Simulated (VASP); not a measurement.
Input of a VASP 6.6.1 run:

File INCAR:

```
PREC = Accurate
ENCUT = 500
EDIFF = 1E-6
ISMEAR = 0
SIGMA = 0.1
LREAL = F
LASPH = T
NELM = 120
ALGO = Normal
ISIF = 2
LWAVE = F
LCHARG = T
GGA = PE
LELF = T
LVHAR = T
NBANDS = 13
GGA_COMPAT = F
```

Contents of KPOINTS:

```
Automatic mesh
0
Gamma
  8 8 8
```

The input POSCAR:

```
W
1.0
   -1.5824000000      1.5824000000      1.5824000000
    1.5824000000     -1.5824000000      1.5824000000
    1.5824000000      1.5824000000     -1.5824000000
W
1
Direct
    0.0000000000      0.0000000000      0.0000000000
```

Potentials or basis: VASP PAW PBE potentials, release 64 (W_sv).

Run with:

```bash
$ cat potpaw_PBE.64/W_sv/POTCAR > POTCAR
$ mpirun -np 1 vasp_std > vasp.out
```

Question: What does it give for the band gap on the k mesh?

Answer: Zero (bands 7 and 8 overlap by 6.40 eV).

Question: What does it give for the pressure?

Answer: 6.6 GPa.

Caveat: the cell stands under pressure; spin-orbit coupling is left out, which moves the levels of the heavy elements.

Cost: the PBE single point behind this needed 5.6 s of wall time on one MPI rank of Intel Xeon (Emerald Rapids). The host was shared, so the time is rough.
